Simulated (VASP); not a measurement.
A run of VASP 6.6.1 is set up as follows.

The input INCAR:

```
SYSTEM = Ru
PREC = Accurate
ENCUT = 520
EDIFF = 1E-7
ISMEAR = 0
SIGMA = 0.15
LREAL = .False.
LASPH = .True.
NELM = 100
ALGO = Fast
ISIF = 2
LWAVE = .False.
LCHARG = .False.
GGA = PS
NBANDS = 21
```

Contents of KPOINTS:

```
Automatic mesh
0
Gamma
  24 24 12
  0 0 0
```

File POSCAR:

```
Ru
1.0
    2.7057993342      0.0000000000      0.0000000000
   -1.3528996671      2.3432909610      0.0000000000
    0.0000000000      0.0000000000      3.8537100000
Ru
2
Direct
    0.3333333333      0.6666666667      0.2500000000
    0.6666666667      0.3333333333      0.7500000000
```

Potentials or basis: VASP PAW PBE potentials, release 64 (Ru_pv).

Command:

```bash
$ cat potpaw_PBE.64/Ru_pv/POTCAR > POTCAR
$ mpirun -np 1 vasp_std > vasp.out
```

(1) What does it give for the pressure?

(2) Estimate the band gap on the k mesh.

## Answers

(1) 44.0 GPa.

(2) zero (bands 14 and 15 overlap by 3.38 eV).

Caveat: the cell differs from its parent crystal (strain -0.1000 x Voigt [0, 0, 1, 0, 0, 0]); the stress differs along the axes, from 23 to 86 GPa; the PAW data sets were made with another functional, which shifts forces and pressure a little.

Time and hardware: the PBEsol single point behind this (2 atoms in its input) took 86 s (wall time) on one MPI rank of Intel Xeon 6975P-C (Granite Rapids). The host was shared with other jobs.
